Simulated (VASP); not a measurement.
Wanted: the native input for a VASP 6.6.1 run.

```yaml
Task: single point
Functional: PBE
Potentials_or_basis: VASP PAW PBE potentials, release 64 (Hf_pv, O)
Cutoff: 520 eV
k_mesh: 6 × 6 × 1
Occupations: gaussian, width 0.01 eV
Spin: non-collinear spin, zero start, spin-orbit coupling
Starting_moments: "[[0.0, 0.0, 0.0], [0.0, 0.0, 0.0], [0.0, 0.0, 0.0]] μB"
Dipole_correction: yes
Further_INCAR_settings: ALGO = Normal; EDIFF = 1e-06; NBANDS = 35
```

The structure of HfO2 lies in POSCAR:

```
HfO2
1.0
    3.0960359904      0.0000000000      0.0000000000
   -1.5480179952      2.6812458187      0.0000000000
    0.0000000000      0.0000000000     29.6840926408
Hf O
1 2
Direct
    0.3333333333      0.6666666667      0.3031926934
    0.6666666667      0.3333333333      0.3420346237
    0.6666666667      0.3333333333      0.2643507632
```

One way to write it, as run:

INCAR

```
PREC = Accurate ; ENCUT = 520
EDIFF = 1E-6 ; ISMEAR = 0
SIGMA = 0.01 ; LREAL = F
LASPH = T ; NELM = 150
ALGO = Normal ; ISIF = 2
LWAVE = F ; LCHARG = F
LNONCOLLINEAR = T ; MAGMOM = 0 0 0 0 0 0 0 0 0
LORBIT = 11 ; LSORBIT = T
GGA_COMPAT = F ; LORBMOM = T
LMAXMIX = 4 ; LDIPOL = T
IDIPOL = 3 ; DIPOL = 0.5 0.5 0.303
GGA = PE ; NBANDS = 35
```

KPOINTS

```
Automatic mesh
0
Gamma
  6 6 1
```

Potentials or basis: VASP PAW PBE potentials, release 64 (Hf_pv, O).

Command:

```sh
$ cat potpaw_PBE.64/Hf_pv/POTCAR potpaw_PBE.64/O/POTCAR > POTCAR
$ mpirun -np 1 vasp_ncl > vasp.out
```

It gave:

```json
{
  "Largest force": "0.298 eV/Å",
  "Net moment": "0.00 μB per cell",
  "Valence electrons inside the program's atomic spheres": "Hf 8.61; O 5.03"
}
```

Caveat: the k points lie up to 0.39 Å⁻¹ apart.

It took 13 min on 1 thread of Intel Xeon 8259CL, on a shared host, peak memory 0.91 GiB.
